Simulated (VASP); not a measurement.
Set up this calculation in VASP 6.6.1, as the native input.

```yaml
Task: single point
Functional: PBEsol
Potentials_or_basis: VASP PAW PBE potentials, release 64 (Ti_sv, Si)
Cutoff: 520 eV
k_mesh: 22 × 22 × 16
Occupations: gaussian, width 0.15 eV
Spin: no spin polarisation
Dipole_correction: no
Further_INCAR_settings: ALGO = Normal; EDIFF = 1e-06; NBANDS = 15
```

The structure of TiSi lies in POSCAR:

```
TiSi
1.0
    1.7666163316     -2.0662876276      0.0000000000
    1.7666163316      2.0662876276      0.0000000000
    0.0000000000      0.0000000000      3.7927044821
Ti Si
1 1
Direct
    0.5000000000      0.5000000000      0.0000000000
    0.0000000000      0.0000000000      0.5000000000
```

This cell differs from its parent crystal: strain -0.0200 x Voigt [1, 0, 0, 0, 0, 0].

The input as run:

INCAR

```
PREC     = Accurate       # precision mode
ENCUT    = 520            # plane-wave cutoff, eV
EDIFF    = 1E-6           # SCF threshold, eV
ISMEAR   = 0              # smearing method
SIGMA    = 0.15           # smearing width, eV
LREAL    = False          # projectors in reciprocal space
LASPH    = True           # aspherical terms in the spheres
NELM     = 80             # most SCF steps
ALGO     = Normal         # electronic algorithm
ISIF     = 2              # what is computed and relaxed
LWAVE    = False          # write WAVECAR
LCHARG   = False          # write CHGCAR
GGA      = PS             # functional
NBANDS   = 15             # bands
```

KPOINTS

```
Automatic mesh
0
Gamma
  22 22 16
```

Potentials or basis: VASP PAW PBE potentials, release 64 (Ti_sv, Si).

Launch:

```sh
$ cat potpaw_PBE.64/Ti_sv/POTCAR potpaw_PBE.64/Si/POTCAR > POTCAR
$ mpirun -np 1 vasp_std > vasp.out
```

It gave:

The pressure is 3.3 GPa and the band gap on the k mesh is zero (bands 8 and 9 overlap by 1.86 eV).

Caveat: the cell differs from its parent crystal (strain -0.0200 x Voigt [1, 0, 0, 0, 0, 0]); the cell stands under pressure; the PAW data sets were made with another functional, which shifts forces and pressure a little.

It took 5.1 min on 1 thread of Intel Xeon 8481C, on a shared host, peak memory 0.56 GiB.
